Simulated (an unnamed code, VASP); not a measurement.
One calculation of SnO2, two programs

The input INCAR:

```
SYSTEM = SnO2
PREC = Accurate ; ENCUT = 520
EDIFF = 1E-7 ; ISMEAR = 0
SIGMA = 0.05 ; LREAL = Auto
LASPH = .TRUE. ; NELM = 80
ALGO = Fast ; ISIF = 2
LWAVE = .FALSE. ; LCHARG = .FALSE.
LDIPOL = .TRUE. ; IDIPOL = 3
DIPOL = 0.5 0.5 0.501 ; GGA = PS
NBANDS = 151 ; KPAR = 4
```

File KPOINTS:

```
regular mesh
0
G
  6 5 1
  0 0 0
```

The input POSCAR:

```
SnO2
1.0
    4.7689689531      0.0000000000      0.0000000000
    0.0000000000      5.7498216037      0.0000000000
    0.0000000000      0.0000000000     27.5046751998
O Sn
20 10
Direct
    0.6937234957      0.2106948553      0.2726809150
    0.8062765043      0.7106948553      0.2726809150
    0.1937234957      0.9772288095      0.3102093700
    0.3062765043      0.4772288095      0.3102093700
    0.6937234957      0.8986185202      0.3695417911
    0.8062765043      0.3986185202      0.3695417911
    0.1937234957      0.6651524744      0.4070702461
    0.3062765043      0.1651524744      0.4070702461
    0.6937234957      0.5865421850      0.4664026672
    0.8062765043      0.0865421850      0.4664026672
    0.1937234957      0.3530761392      0.5039311222
    0.3062765043      0.8530761392      0.5039311222
    0.6937234957      0.2744658499      0.5632635433
    0.8062765043      0.7744658499      0.5632635433
    0.1937234957      0.0409998041      0.6007919984
    0.3062765043      0.5409998041      0.6007919984
    0.6937234957      0.9623895147      0.6601244194
    0.8062765043      0.4623895147      0.6601244194
    0.1937234957      0.7289234689      0.6976528745
    0.3062765043      0.2289234689      0.6976528745
    0.0000000000      0.6879236648      0.3398755806
    0.5000000000      0.1879236648      0.3398755806
    0.0000000000      0.3758473297      0.4367364567
    0.5000000000      0.8758473297      0.4367364567
    0.0000000000      0.0637709945      0.5335973328
    0.5000000000      0.5637709945      0.5335973328
    0.0000000000      0.7516946594      0.6304582089
    0.5000000000      0.2516946594      0.6304582089
    0.0000000000      0.4396183242      0.7273190850
    0.5000000000      0.9396183242      0.7273190850
```

Input for the unnamed code:

```yaml
crystal:
  lattice:
    - [4.7689689531, 0.0, 0.0]
    - [0.0, 5.7498216037, 0.0]
    - [0.0, 0.0, 27.5046751998]
  atoms:
    - { symbol: O, position: [0.6937234957, 0.2106948553, 0.272680915] }
    - { symbol: O, position: [0.8062765043, 0.7106948553, 0.272680915] }
    - { symbol: O, position: [0.1937234957, 0.9772288095, 0.31020937] }
    - { symbol: O, position: [0.3062765043, 0.4772288095, 0.31020937] }
    - { symbol: Sn, position: [0.0, 0.6879236648, 0.3398755806] }
    - { symbol: Sn, position: [0.5, 0.1879236648, 0.3398755806] }
    - { symbol: O, position: [0.6937234957, 0.8986185202, 0.3695417911] }
    - { symbol: O, position: [0.8062765043, 0.3986185202, 0.3695417911] }
    - { symbol: O, position: [0.1937234957, 0.6651524744, 0.4070702461] }
    - { symbol: O, position: [0.3062765043, 0.1651524744, 0.4070702461] }
    - { symbol: Sn, position: [0.0, 0.3758473297, 0.4367364567] }
    - { symbol: Sn, position: [0.5, 0.8758473297, 0.4367364567] }
    - { symbol: O, position: [0.6937234957, 0.586542185, 0.4664026672] }
    - { symbol: O, position: [0.8062765043, 0.086542185, 0.4664026672] }
    - { symbol: O, position: [0.1937234957, 0.3530761392, 0.5039311222] }
    - { symbol: O, position: [0.3062765043, 0.8530761392, 0.5039311222] }
    - { symbol: Sn, position: [0.0, 0.0637709945, 0.5335973328] }
    - { symbol: Sn, position: [0.5, 0.5637709945, 0.5335973328] }
    - { symbol: O, position: [0.6937234957, 0.2744658499, 0.5632635433] }
    - { symbol: O, position: [0.8062765043, 0.7744658499, 0.5632635433] }
    - { symbol: O, position: [0.1937234957, 0.0409998041, 0.6007919984] }
    - { symbol: O, position: [0.3062765043, 0.5409998041, 0.6007919984] }
    - { symbol: Sn, position: [0.0, 0.7516946594, 0.6304582089] }
    - { symbol: Sn, position: [0.5, 0.2516946594, 0.6304582089] }
    - { symbol: O, position: [0.6937234957, 0.9623895147, 0.6601244194] }
    - { symbol: O, position: [0.8062765043, 0.4623895147, 0.6601244194] }
    - { symbol: O, position: [0.1937234957, 0.7289234689, 0.6976528745] }
    - { symbol: O, position: [0.3062765043, 0.2289234689, 0.6976528745] }
    - { symbol: Sn, position: [0.0, 0.4396183242, 0.727319085] }
    - { symbol: Sn, position: [0.5, 0.9396183242, 0.727319085] }
basis:
  ecutwfc: 420
kpoints:
  mp_grid: { grid: [6, 5, 1] }
hamiltonian:
  xc: pbesol
scf:
  occupations: { method: gaussian, width: 0.05 }
output:
  forces: true
  stress: true
  eigenvalues: true
  write_density: true
  write_potential: true
  elf: true
  volumetric_format: npy
efield:
  axis: 3
  dipole_correction: true
  ramp_width: 0.04
```

Alike in both runs: task single point; functional PBEsol; k mesh 6 × 5 × 1; occupations gaussian, width 0.05 eV; no spin polarisation.

```csv
,VASP,unnamed code
version,VASP 6.6.1,unnamed code
potentials or method,"VASP PAW PBE potentials, release 64 (O, Sn_d)","scalar-relativistic, plane waves, PAW"
plane-wave cutoff (eV),520,420
valence electrons in the cell,260,260
```

```csv
,VASP,unnamed code,unnamed code less VASP
gap on the k mesh at the Fermi level (eV),none,none,-
rms of the force components (eV/Å),0.291,0.292,+0.0012
```

VASP's potentials were made for PBE, not for PBEsol. A gap of «none» marks a metal or a gap that the smearing closes. The functional is the same, so the differences come from potentials, cutoffs and numerics. The unnamed code's warnings: xc potential rough in thin density.

Time and hardware:

- unnamed code: 147 s of wall time on 4 threads of an Arm Neoverse V1, started by `dft run input.yaml --threads 4 --pin off --max-ram 10240MiB --backend cpu --events-out ev --progress --plain --runs-dir out`.

Each run was timed once on a shared host, so it is rough. A run may also have computed things that aren't shown. The unnamed code was a development build.
